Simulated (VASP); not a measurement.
Wanted: the native input for a VASP 6.6.1 run.

| Item | Value |
| --- | --- |
| Task | relaxation of cell and atoms |
| Functional | LDA |
| Potentials or basis | VASP PAW LDA potentials, release 64 (K_sv, Br) |
| Cutoff | 500 eV |
| k mesh | 6 × 6 × 6 |
| Occupations | gaussian, width 0.02 eV |
| Spin | no spin polarisation |
| Dipole correction | no |
| Further INCAR settings | ALGO = Normal; EDIFF = 1e-07; IBRION = 2; EDIFFG = -0.005; NSW = 100; ISIF = 3 |

The structure of KBr lies in POSCAR:

```
KBr
1.0
    0.0000000000      3.1875608000      3.1875608000
    3.1875608000      0.0000000000      3.1875608000
    3.1875608000      3.1875608000      0.0000000000
K Br
1 1
Direct
    0.0000000000      0.0000000000      0.0000000000
    0.5000000000      0.5000000000      0.5000000000
```

One way to write it, as run:

INCAR

```
  ALGO = Normal
  EDIFF = 1E-7
  EDIFFG = -0.005
  ENCUT = 500
  GGA_COMPAT = F
  IBRION = 2
  ISIF = 3
  ISMEAR = 0
  LASPH = T
  LCHARG = F
  LREAL = F
  LWAVE = F
  NELM = 120
  NELMIN = 4
  NSW = 100
  PREC = Accurate
  SIGMA = 0.02
```

KPOINTS

```
k-points
0
Gamma
  6 6 6
```

Potentials or basis: VASP PAW LDA potentials, release 64 (K_sv, Br).

Launch:

```bash
$ cat potpaw_LDA.64/K_sv/POTCAR potpaw_LDA.64/Br/POTCAR > POTCAR
$ mpirun -np 1 vasp_std > vasp.out
```

It gave:

```
Relaxed volume                        : 32.44 Å³/atom
Relaxed cell                          : a = 4.510 Å, b = 4.510 Å, c = 4.510 Å, α = 60.00°, β = 60.00°, γ = 60.00°
Space group after relaxing (to 0.1 Å) : Fm-3m (No. 225)
Energy gained by relaxing             : 0.0 meV/atom
Ionic steps                           : 2
Pressure after relaxing               : 0.0 GPa
Band gap on the k mesh                : 4.32 eV
```

It took 18 s on 1 thread of Intel Xeon 8481C (shared host), peak memory 0.18 GiB.
